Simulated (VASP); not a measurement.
As, 2 atoms in the cell. Symmetry: R-3m, No. 166, trigonal system. Conventional cell: a = 3.762 Å, b = 3.762 Å, c = 10.542 Å, α = 90.00°, β = 90.00°, γ = 120.00°. As (site symmetry 3m) has 6 As at 2.51 to 3.14 Å within 3.3 Å. 

```yaml
Program: VASP 6.6.1
Task: single point
Functional: PBEsol-based screened hybrid with 25 % exact exchange
Potentials_or_basis: VASP PAW PBE potentials, release 64 (As)
Cutoff: 520 eV
k_mesh: 5 × 5 × 5
Occupations: fermi-dirac, width 0.05 eV
Spin: no spin polarisation
Dipole_correction: no
Grid_for_exact_exchange_PRECFOCK: Normal
Share_of_exact_exchange: 0.25
Further_INCAR_settings: ALGO = Normal; EDIFF = 1e-07; NBANDS = 12
Screening_parameter: 0.207 1/Å
```

Potentials or basis: VASP PAW PBE potentials, release 64 (As).

Launch:

```bash
$ cat potpaw_PBE.64/As/POTCAR > POTCAR
$ cp INCAR.step1 INCAR
$ mpirun -np 1 vasp_std > vasp.out
$ cp INCAR.step2 INCAR
$ mpirun -np 1 vasp_std > vasp.out
```

Hardware: 1 thread of Intel(R) Xeon(R) Platinum 8259CL CPU @ 2.50GHz (Skylake/Cascade Lake), with other jobs on the host.

How long does it take, and how much memory?

Wall time 18 min on 1 thread of Intel(R) Xeon(R) Platinum 8259CL CPU @ 2.50GHz (Skylake/Cascade Lake), on a shared host, peak memory 0.28 GiB. Counts: k points 19.
